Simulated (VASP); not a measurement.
# Cu (Fm-3m) in VASP: a series of runs

Cu is run at these levels: LDA; tasks: elastic constants.

Everything below comes from runs of VASP 6.6.1. Logs are shortened: lines on timing, memory, paths and dates and some standing lists are left out, and cuts for length are marked.

**1. The cell of the first run**

The structure is cubic, space group Fm-3m (No. 225). Conventional cell: a = 3.464 Å, b = 3.464 Å, c = 3.464 Å, α = 90.00°, β = 90.00°, γ = 90.00°. Cu (site symmetry m-3m) has 12 Cu at 2.45 Å within 3.2 Å.

**2. Elastic constants, LDA**

Contents of INCAR:

```
PREC     = Accurate       # precision mode
ENCUT    = 600            # plane-wave cutoff, eV
EDIFF    = 1E-8           # SCF threshold, eV
ISMEAR   = -1             # smearing method
SIGMA    = 0.1            # smearing width, eV
LREAL    = False          # projectors in reciprocal space
LASPH    = True           # aspherical terms in the spheres
NELM     = 60             # most SCF steps
ALGO     = Normal         # electronic algorithm
ISIF     = 3              # what is computed and relaxed
LWAVE    = False          # write WAVECAR
LCHARG   = False          # write CHGCAR
NBANDS   = 12             # bands
IBRION   = 6              # ionic algorithm
NFREE    = 2            
POTIM    = 0.015          # step
NSW      = 1              # ionic steps
```

Contents of KPOINTS:

```
Automatic mesh
0
Gamma
  26 26 26
```

Contents of POSCAR:

```
Cu
1.0
    0.0000000000      1.7318041462      1.7318041462
    1.7318041462      0.0000000000      1.7318041462
    1.7318041462      1.7318041462      0.0000000000
Cu
1
Direct
    0.0000000000      0.0000000000      0.0000000000
```

Potentials or basis: VASP PAW LDA potentials, release 64 (Cu).

Run with:

```
cat potpaw_LDA.64/Cu/POTCAR > POTCAR
mpirun -np 1 vasp_std > vasp.out
```

OUTCAR:

```text
PREC = Accurate
   ENCUT = 600
   EDIFF = 1E-8
   ISMEAR = -1
   LREAL = False
   LASPH = True
   NELM = 60
   ISIF = 3
   IBRION = 6
   NFREE = 2
   POTIM = 0.015
   NSW = 1

 ion  position               nearest neighbor table
   1  0.000  0.000  0.000-

  LATTYP: Found a face centered cubic cell.
 ALAT       =     3.4636082924

  Lattice vectors:

 A1 = (   0.0000000000,   1.7318041462,   1.7318041462)
 A2 = (   1.7318041462,   0.0000000000,   1.7318041462)
 A3 = (   1.7318041462,   1.7318041462,   0.0000000000)

Analysis of symmetry for initial positions (statically):
=====================================================================
 Subroutine PRICEL returns:
 Original cell was already a primitive cell.

 Routine SETGRP: Setting up the symmetry group for a
 face centered cubic supercell.

 Subroutine GETGRP returns: Found 48 space group operations
 (whereof 48 operations were pure point group operations)
 out of a pool of 48 trial point group operations.

The static configuration has the point symmetry O_h .

Analysis of symmetry for dynamics (positions and initial velocities):
=====================================================================
 Subroutine PRICEL returns:
 Original cell was already a primitive cell.

 Routine SETGRP: Setting up the symmetry group for a
 face centered cubic supercell.

 Subroutine GETGRP returns: Found 48 space group operations
 (whereof 48 operations were pure point group operations)
 out of a pool of 48 trial point group operations.

The dynamic configuration has the point symmetry O_h .

 Subroutine INISYM returns: Found 48 space group operations
 (whereof 48 operations are pure point group operations),
 and found     1 'primitive' translations

----------------------------------------------------------------------------------------

                                     Primitive cell

  volume of cell :      10.3879
[... 337 lines left out ...]
      7      32.7438      0.00000
      8      36.2570      0.00000
      9      36.2570      0.00000
     10      36.2570      0.00000
     11      38.9532      0.00000
     12      38.9532      0.00000
[... 331 lines left out ...]
 k-point    24 :       0.3846    0.0385    0.0000
  band No.  band energies     occupation
      1       2.7530      2.00000
      2       5.5864      2.00000
      3       5.6362      2.00000
      4       5.8765      2.00000
      5       7.1218      2.00000
      6       7.1259      2.00000
      7      16.8950      0.00000
      8      31.3643      0.00000
      9      32.0338      0.00000
     10      33.8161      0.00000
     11      36.7790      0.00000
     12      38.2006      0.00000

 [... further k-points ...]

------------------------ aborting loop because EDIFF is reached ----------------------------------------

  FORCE on cell =-STRESS in cart. coord.  units (eV):
  Direction    XX          YY          ZZ          XY          YZ          ZX
  --------------------------------------------------------------------------------------
  -------------------------------------------------------------------------------------
  Total        0.7082691      0.7082691      0.7082691     -0.0000000      0.0000000      0.0000000
  in kB      109.2402155    109.2402155    109.2402155     -0.0000000      0.0000000      0.0000000
  external PRESSURE =     109.2402155 kB  Pullay stress =       0.0000000 kB
[... 16 lines left out ...]
  FREE ENERGIE OF THE ION-ELECTRON SYSTEM (eV)
  ---------------------------------------------------
  free  energy   TOTEN  =        -4.6946765817 eV

  energy  without entropy=       -4.6860050225  energy(sigma->0) =       -4.69034080

 INTERNAL STRAIN TENSORS FROM STRAINED CELLS
 ============================================

 INTERNAL STRAIN TENSOR FOR ION    1 for displacements in x,y,z  (eV/Angst):
          X           Y           Z          XY          YZ          ZX
  --------------------------------------------------------------------------------
  x     0.00000     0.00000    -0.00000     0.00000    -0.00000    -0.00000
  y     0.00000     0.00000     0.00000     0.00000     0.00000     0.00000
  z     0.00000     0.00000     0.00000    -0.00000     0.00000    -0.00000

 INTERNAL STRAIN TENSORS FROM DISPLACED ATOMS
 ============================================

 INTERNAL STRAIN TENSOR FOR ION    1 for displacements in x,y,z  (eV/Angst):
          X           Y           Z          XY          YZ          ZX
  --------------------------------------------------------------------------------
  x     0.00000     0.00000     0.00000     0.00000     0.00000     0.00000
  y     0.00000     0.00000     0.00000     0.00000     0.00000     0.00000
  z     0.00000     0.00000     0.00000     0.00000     0.00000     0.00000

 Eigenvectors and eigenvalues of the dynamical matrix
 ----------------------------------------------------

   1 f  =    0.000000 THz     0.000000 2PiTHz    0.000000 cm-1     0.000000 meV
             X         Y         Z           dx          dy          dz
      0.000000  0.000000  0.000000     1.000000    0.000000    0.000000

   2 f  =    0.000000 THz     0.000000 2PiTHz    0.000000 cm-1     0.000000 meV
             X         Y         Z           dx          dy          dz
      0.000000  0.000000  0.000000     0.000000    1.000000    0.000000

   3 f  =    0.000000 THz     0.000000 2PiTHz    0.000000 cm-1     0.000000 meV
             X         Y         Z           dx          dy          dz
      0.000000  0.000000  0.000000     0.000000    0.000000    1.000000

--------------------------------------------------------------------------------------------------------

 ELASTIC MODULI CONTR FROM IONIC RELAXATION (kBar)
 Direction    XX          YY          ZZ          XY          YZ          ZX
 --------------------------------------------------------------------------------
 XX           0.0000      0.0000      0.0000      0.0000      0.0000      0.0000
 YY           0.0000      0.0000      0.0000      0.0000      0.0000      0.0000
 ZZ           0.0000      0.0000      0.0000      0.0000      0.0000      0.0000
 XY           0.0000      0.0000      0.0000      0.0000      0.0000      0.0000
 YZ           0.0000      0.0000      0.0000      0.0000      0.0000      0.0000
 ZX           0.0000      0.0000      0.0000      0.0000      0.0000      0.0000
 --------------------------------------------------------------------------------

 TOTAL ELASTIC MODULI (kBar)
 Direction    XX          YY          ZZ          XY          YZ          ZX
 --------------------------------------------------------------------------------
 XX        2777.6273   1995.3003   1995.3003     -0.0000      0.0000     -0.0000
 YY        1995.3003   2777.6273   1995.3003      0.0000     -0.0000     -0.0000
 ZZ        1995.3003   1995.3003   2777.6273      0.0000      0.0000     -0.0000
 XY          -0.0000      0.0000      0.0000   1234.2418      0.0000      0.0000
 YZ           0.0000     -0.0000      0.0000      0.0000   1234.2418      0.0000
 ZX          -0.0000     -0.0000     -0.0000      0.0000      0.0000   1234.2418
 --------------------------------------------------------------------------------
```

OSZICAR:

```text
N       E                     dE             d eps       ncg     rms          rms(c)
DAV:   1     0.448293157311E+02    0.44829E+02   -0.58761E+03 13800   0.181E+03
DAV:   2    -0.417690029702E+01   -0.49006E+02   -0.45182E+02 12692   0.226E+02
DAV:   3    -0.571709365425E+01   -0.15402E+01   -0.15275E+01 14240   0.444E+01
[... 154 lines left out ...]
DAV:   3    -0.469482678155E+01    0.57656E-03   -0.12090E-03 17720   0.544E-01    0.604E-02
DAV:   4    -0.469467828299E+01    0.14850E-03   -0.35144E-04 18720   0.260E-01    0.109E-02
DAV:   5    -0.469467641975E+01    0.18632E-05   -0.19707E-05 15296   0.881E-02    0.276E-03
DAV:   6    -0.469467657746E+01   -0.15770E-06   -0.58132E-07 18296   0.135E-02    0.451E-04
DAV:   7    -0.469467658172E+01   -0.42646E-08   -0.15023E-08 10380   0.246E-03
  15 F= -.46946766E+01 E0= -.46903408E+01  d E =-.867156E-02
```

It took 22 min on 1 thread of Intel Xeon 6975P-C (Granite Rapids), shared host; peak memory 1.2 GiB.

Results:

* Elastic constants C11, C12, C44: 289, 210, 123 GPa
* Voigt bulk modulus: 237 GPa

Elastic tensor in Voigt notation (GPa, in the Cartesian axes of the cell as first typed):
```
289 210 210   0   0   0
210 289 210   0   0   0
210 210 289   0   0   0
  0   0   0 123   0   0
  0   0   0   0 123   0
  0   0   0   0   0 123
```

Clamped-ion elastic tensor (GPa):
```
289 210 210   0   0   0
210 289 210   0   0   0
210 210 289   0   0   0
  0   0   0 123   0   0
  0   0   0   0 123   0
  0   0   0   0   0 123
```

On the elastic constants: the cell is under a pressure of 10.9 GPa, the mean of the first three numbers on the first "in kB" line of OUTCAR. That line isn't among those quoted here. By the convention of its IBRION = 6 tables, VASP leaves the pressure out of the nine constants of the upper-left block (C11, C12, …, C33). The slopes of stress against strain, which give the moduli and decide stability, include it. So 10.9 GPa was added to those nine, and the others, such as C44, are unchanged. That makes C11 289 GPa in place of 278, and the Voigt bulk modulus 237 GPa in place of 226. The table in the OUTCAR excerpt is as VASP printed it.

Caveat: the cell is under stress, which shifts elastic constants.

**3. Elastic constants, LDA**

This run uses another cell than the first one, of 10.52 Å³/atom.

Contents of INCAR:

```
SYSTEM = Cu
  ALGO = Normal
  EDIFF = 1E-8
  ENCUT = 600
  IBRION = 6
  ISIF = 3
  ISMEAR = -1
  LASPH = .True.
  LCHARG = .True.
  LREAL = .False.
  LWAVE = .False.
  NELM = 80
  NFREE = 2
  NSW = 1
  POTIM = 0.015
  PREC = Accurate
  SIGMA = 0.1
```

Contents of KPOINTS:

```
k-points
0
Gamma
  26 26 26
  0 0 0
```

Contents of POSCAR:

```
Cu
1.0
    0.0000000000      1.7393118496      1.7393118496
    1.7393118496      0.0000000000      1.7393118496
    1.7393118496      1.7393118496      0.0000000000
Cu
1
Direct
    0.0000000000      0.0000000000      0.0000000000
```

Potentials or basis: VASP PAW LDA potentials, release 64 (Cu).

Run with:

```
cat potpaw_LDA.64/Cu/POTCAR > POTCAR
mpirun -np 1 vasp_std > vasp.out
```

Wall time 18 min (1 thread of Intel Xeon 6975P-C (Granite Rapids), shared host); peak memory 1.1 GiB.

Results (log left out):

| Quantity | Value |
| --- | --- |
| Elastic constants C11, C12, C44 | 272, 197, 117 GPa |
| Voigt bulk modulus | 222 GPa |

Elastic tensor in Voigt notation (GPa, in the Cartesian axes of the cell as first typed):
```
272 197 197   0   0   0
197 272 197   0   0   0
197 197 272   0   0   0
  0   0   0 117   0   0
  0   0   0   0 117   0
  0   0   0   0   0 117
```

Clamped-ion elastic tensor (GPa):
```
272 197 197   0   0   0
197 272 197   0   0   0
197 197 272   0   0   0
  0   0   0 117   0   0
  0   0   0   0 117   0
  0   0   0   0   0 117
```

On the elastic constants: here the cell is under a pressure of 7.9 GPa, so 7.9 GPa was added to the nine constants of the upper-left block (C11, C12, …, C33). That makes C11 272 GPa in place of 265, and the Voigt bulk modulus 222 GPa in place of 214.

Caveat: the cell is under stress, which shifts elastic constants.
